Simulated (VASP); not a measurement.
Set up this calculation in VASP 6.6.1, as the native input.

* Task: single point
* Functional: PBE
* Potentials or basis: VASP PAW PBE potentials, release 64 (Al, Si, F)
* Cutoff: 600 eV
* k mesh: 5 × 5 × 5
* Occupations: gaussian, width 0.15 eV
* Spin: no spin polarisation
* Dipole correction: no
* Further INCAR settings: ALGO = Normal; EDIFF = 1e-06; NBANDS = 20

The structure of Al2SiF2 lies in POSCAR:

```
Al2SiF2
1.0
   -1.6558764136      1.6558764136      5.7449509669
    1.6558764136     -1.6558764136      5.7449509669
    1.6558764136      1.6558764136     -5.7449509669
Al Si F
2 1 2
Direct
    0.3743011556      0.3743011556      0.0000000000
    0.6256988444      0.6256988444      0.0000000000
    0.0000000000      0.0000000000      0.0000000000
    0.7500000000      0.2500000000      0.5000000000
    0.2500000000      0.7500000000      0.5000000000
```

These files were run (other wordings do the same):

INCAR

```
SYSTEM = Al2SiF2
ALGO = Normal ; EDIFF = 1E-6
ENCUT = 600 ; GGA = PE
GGA_COMPAT = .False. ; ISIF = 2
ISMEAR = 0 ; LASPH = .True.
LCHARG = .False. ; LREAL = .False.
LWAVE = .False. ; NBANDS = 20
NELM = 120 ; PREC = Accurate
SIGMA = 0.15
```

KPOINTS

```
k-points
0
Gamma
  5 5 5
  0 0 0
```

Potentials or basis: VASP PAW PBE potentials, release 64 (Al, Si, F).

Run with:

```sh
$ cat potpaw_PBE.64/Al/POTCAR potpaw_PBE.64/Si/POTCAR potpaw_PBE.64/F/POTCAR > POTCAR
$ mpirun -np 1 vasp_std > vasp.out
```

Results of the run:

```yaml
Pressure: 0.0 GPa
Largest_force: 0.014 eV/Å
Band_gap_on_the_k_mesh: zero (bands 12 and 13 overlap by 2.49 eV)
```

Caveat: the k points lie up to 0.39 Å⁻¹ apart, too coarse for converged energies and pressures of a metal.

Run time: 89 s on 1 thread of Intel Xeon 8481C, on a shared host, peak memory 0.34 GiB.
